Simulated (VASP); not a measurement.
Write the native input for VASP 6.6.1 that does the following.

* Task: single point
* Functional: LDA
* Potentials or basis: VASP PAW LDA potentials, release 64 (Sn_d)
* Cutoff: 500 eV
* k mesh: 13 × 13 × 13
* Occupations: methfessel-paxton, width 0.05 eV
* Spin: no spin polarisation
* Dipole correction: no
* Further INCAR settings: ALGO = Normal; EDIFF = 1e-06; NBANDS = 21

The structure of Sn lies in POSCAR:

```
Sn
1.0
    0.0000000000      3.2376710680      3.2376710680
    3.2376710680      0.0000000000      3.2376710680
    3.2376710680      3.2376710680      0.0000000000
Sn
2
Direct
    0.0000000000      0.0000000000      0.0000000000
    0.2500000000      0.2500000000      0.2500000000
```

This isn't the form of Sn at room conditions, which is tetragonal (white tin).

These files were run (other wordings do the same):

INCAR

```
PREC = Accurate
ENCUT = 500
EDIFF = 1E-6
ISMEAR = 1
SIGMA = 0.05
LREAL = False
LASPH = True
NELM = 120
ALGO = Normal
ISIF = 2
LWAVE = False
LCHARG = True
LELF = True
LVHAR = True
NBANDS = 21
GGA_COMPAT = False
```

KPOINTS

```
Automatic mesh
0
Gamma
  13 13 13
```

Potentials or basis: VASP PAW LDA potentials, release 64 (Sn_d).

Run with:

```sh
$ cat potpaw_LDA.64/Sn_d/POTCAR > POTCAR
$ mpirun -np 1 vasp_std > vasp.out
```

Results of the run:

```yaml
Pressure: 0.0 GPa
Band_gap_on_the_k_mesh: zero (bands 14 and 15 overlap by 0.16 eV)
```

Caveat: spin-orbit coupling is left out, which moves the levels of the heavy elements.

Run time: 57 s on 1 thread of Intel Xeon 8481C, with other jobs on the host, peak memory 0.23 GiB.
